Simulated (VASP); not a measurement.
Here is a VASP 6.6.1 calculation.

INCAR

```
SYSTEM = Al36CN34
ALGO     = Normal         ! electronic algorithm
EDIFF    = 1E-6           ! SCF threshold, eV
ENCUT    = 520            ! plane-wave cutoff, eV
GGA      = PE             ! functional
ISIF     = 2              ! what is computed and relaxed
ISMEAR   = 0              ! smearing method
ISPIN    = 2              ! spin polarisation
LASPH    = .True.         ! aspherical terms in the spheres
LCHARG   = .True.         ! write CHGCAR
LELF     = .True.         ! ELF
LORBIT   = 11             ! projections on sites
LREAL    = Auto         
LVHAR    = .True.       
LWAVE    = .False.        ! write WAVECAR
MAGMOM   = 0.03 0 0 0 0 0 0 0 0 0 0 0 0.02 0 0 0.02 0.03 0 0 0 0 0 0 0 0 0 0 0 0 0 0 0 0.01 0 0 0 0.03 0 0 0 0 0 0 0 0 0.02 0 0 0.02 0 0 0.02 0.04 0 0 0.03 0 0 0 0 0 0 0 0.02 0 0 0 0 0 0 0 ! initial moments
NBANDS   = 186            ! bands
NELECT   = 283.0        
NELM     = 150            ! most SCF steps
NUPDOWN  = 1.0            ! fixed moment
PREC     = Accurate       ! precision mode
SIGMA    = 0.01           ! smearing width, eV
```

The input KPOINTS:

```
Automatic mesh
0
Gamma
  1 1 1
  0.25 0.25 0.25
```

Contents of POSCAR:

```
Al36CN34
1.0
    9.3892708700      0.0000000883      0.0000000000
   -4.6946355115      8.1313470508      0.0000000000
    0.0000000000      0.0000000000     10.0348065900
Al N C
36 34 1
Direct
    0.2280727260      0.1033396485      0.2545265522
    0.1112377970      0.2215061205      0.4999007797
    0.2242031775      0.1115236028      0.7512762168
    0.1139182619      0.2229478250      1.0016788025
    0.2247058738      0.4434488898      0.2499027034
    0.1109339071      0.5542974808      0.4992002229
    0.2227603392      0.4444637021      0.7490901466
    0.1115155648      0.5551511333      1.0002458859
    0.2219161461      0.7768543508      0.2498538725
    0.1095341402      0.8860594204      0.5015808608
    0.2224385181      0.7770656012      0.7501942516
    0.1126953075      0.8897618434      1.0006627629
    0.5417391021      0.1079134361      0.2515954637
    0.4422615648      0.2184373908      0.4983402943
    0.5553688535      0.1111753697      0.7501200933
    0.4534284761      0.2340402374      1.0026077481
    0.5602185437      0.4476630264      0.2406538790
    0.4440990749      0.5525400638      0.4962811826
    0.5565490604      0.4454187820      0.7410870740
    0.4458179465      0.5579232845      0.9953942865
    0.5558587760      0.7771338339      0.2495312291
    0.4437201124      0.8867575523      0.5000837873
    0.5560311647      0.7779837738      0.7485031292
    0.4447376591      0.8897234544      0.9998184363
    0.8891020359      0.1111531183      0.2507753138
    0.7767797750      0.2218276061      0.4986652628
    0.8894660377      0.1115041281      0.7504004829
    0.7773070357      0.2232318707      1.0017428006
    0.8877783440      0.4445062893      0.2495495292
    0.7759512767      0.5525499262      0.4966397192
    0.8895391556      0.4444137387      0.7489880070
    0.7800048209      0.5579279448      0.9961467491
    0.8888376891      0.7773050257      0.2501214908
    0.7771464825      0.8872015352      0.4986999583
    0.8894069544      0.7779821543      0.7489627785
    0.7787938356      0.8899657517      0.9997450363
    0.2161670189      0.1053139397      0.4442555416
    0.1161862204      0.2194880487      0.1922980633
    0.2271516665      0.1140647442      0.9437757348
    0.1117831671      0.2215887481      0.6915725646
    0.2194315545      0.4434851210      0.4398484094
    0.1112778597      0.5528740073      0.1901950786
    0.2220732069      0.4444520361      0.9395123120
    0.1117949076      0.5551640512      0.6901743740
    0.2213898140      0.7764660534      0.4408230889
    0.1079504156      0.8836892375      0.1896192768
    0.2223679622      0.7776400081      0.9404327900
    0.1122312368      0.8886046261      0.6922257197
    0.5546112051      0.1062966471      0.4421153798
    0.5556528057      0.1127703354      0.9417908632
    0.4437811286      0.2193275050      0.6916672224
    0.4444282125      0.5572952213      0.1841103575
    0.5596228325      0.4520607018      0.9318562939
    0.4434706490      0.5569364598      0.6891604785
    0.5545977359      0.7783444748      0.4395595890
    0.4437604366      0.8857023587      0.1888952574
    0.5572751322      0.7812887635      0.9386018992
    0.4444848925      0.8885260784      0.6909777281
    0.8883997089      0.1106811360      0.4407157957
    0.7725440975      0.2202437126      0.1921164586
    0.8903618430      0.1131709376      0.9419495647
    0.7781012941      0.2217022307      0.6905261200
    0.8914567787      0.4439751570      0.4396224350
    0.7847053003      0.5604514666      0.1844151173
    0.8896931248      0.4445444807      0.9394016310
    0.7817970055      0.5569776442      0.6894364675
    0.8901825765      0.7784037863      0.4402738283
    0.7784343999      0.8892005224      0.1902381789
    0.8911742762      0.7814863613      0.9387337548
    0.7786597253      0.8893351998      0.6897432510
    0.5529106868      0.4384787562      0.4330912197
```

Potentials or basis: VASP PAW PBE potentials, release 64 (Al, N, C).

Command:

```console
$ cat potpaw_PBE.64/Al/POTCAR potpaw_PBE.64/N/POTCAR potpaw_PBE.64/C/POTCAR > POTCAR
$ mpirun -np 1 vasp_std > vasp.out
```

Q: Predict the largest force.

A: 0.126 eV/Å.

Forces in eV/Å, atoms in the order of the input:
```
Al   0.042  0.040  0.011
Al  -0.027  0.016 -0.012
Al   0.037 -0.011  0.010
Al  -0.003  0.027  0.026
Al   0.061 -0.010 -0.003
Al  -0.016  0.018  0.009
Al   0.026 -0.008 -0.002
Al  -0.016  0.014 -0.007
Al   0.095 -0.003  0.015
Al  -0.034  0.017  0.003
Al   0.027 -0.025  0.001
Al  -0.029  0.034 -0.049
Al   0.015 -0.072  0.049
Al  -0.011  0.003  0.009
Al   0.010  0.002 -0.014
Al  -0.110  0.045 -0.042
Al  -0.094  0.019  0.005
Al  -0.025  0.035 -0.010
Al   0.038 -0.025  0.027
Al  -0.009 -0.009  0.034
Al  -0.018 -0.037 -0.025
Al  -0.013  0.026 -0.005
Al   0.028 -0.021 -0.010
Al  -0.013 -0.005  0.023
Al   0.037  0.001 -0.005
Al  -0.040 -0.009 -0.004
Al   0.025 -0.010 -0.006
Al  -0.005  0.005 -0.001
Al   0.057 -0.046  0.023
Al  -0.018  0.021 -0.003
Al   0.016 -0.012 -0.011
Al  -0.045  0.024 -0.067
Al  -0.048  0.030  0.049
Al  -0.050  0.021 -0.009
Al   0.031 -0.025 -0.015
Al  -0.032  0.015  0.011
N    0.043 -0.025  0.008
N   -0.057 -0.018  0.012
N    0.029 -0.052 -0.010
N   -0.043  0.021  0.006
N    0.019 -0.029  0.005
N   -0.061  0.014 -0.004
N    0.034 -0.018 -0.021
N   -0.046  0.021  0.002
N    0.031 -0.025 -0.008
N   -0.016  0.043 -0.054
N    0.034 -0.017  0.000
N   -0.048  0.023 -0.002
N    0.081 -0.014  0.029
N    0.027 -0.005  0.039
N   -0.039  0.033 -0.013
N   -0.037  0.085  0.016
N    0.066 -0.012 -0.025
N   -0.039  0.021  0.000
N    0.050 -0.027  0.018
N   -0.016 -0.007  0.004
N    0.039 -0.025 -0.019
N   -0.037  0.024  0.017
N    0.048 -0.012 -0.005
N   -0.062  0.021  0.000
N    0.041 -0.018 -0.002
N   -0.035  0.023  0.012
N    0.029 -0.021 -0.012
N   -0.012 -0.066  0.000
N    0.043 -0.016  0.001
N   -0.048  0.026 -0.008
N    0.050 -0.038 -0.004
N   -0.011  0.025 -0.005
N    0.058 -0.019  0.016
N   -0.038  0.024  0.009
C    0.035 -0.022 -0.008
```

Caveat: the k points lie up to 0.39 Å⁻¹ apart; the cell carries a net charge on a neutralising background, which shifts energy and pressure; the total moment is fixed, so each spin has its own Fermi level and the state may be an excited one.

Timing: the PBE single point behind this (71 atoms in its input) took 48 min of wall time on one MPI rank of Intel Xeon Platinum 8488C (Sapphire Rapids). The host was shared with other jobs.
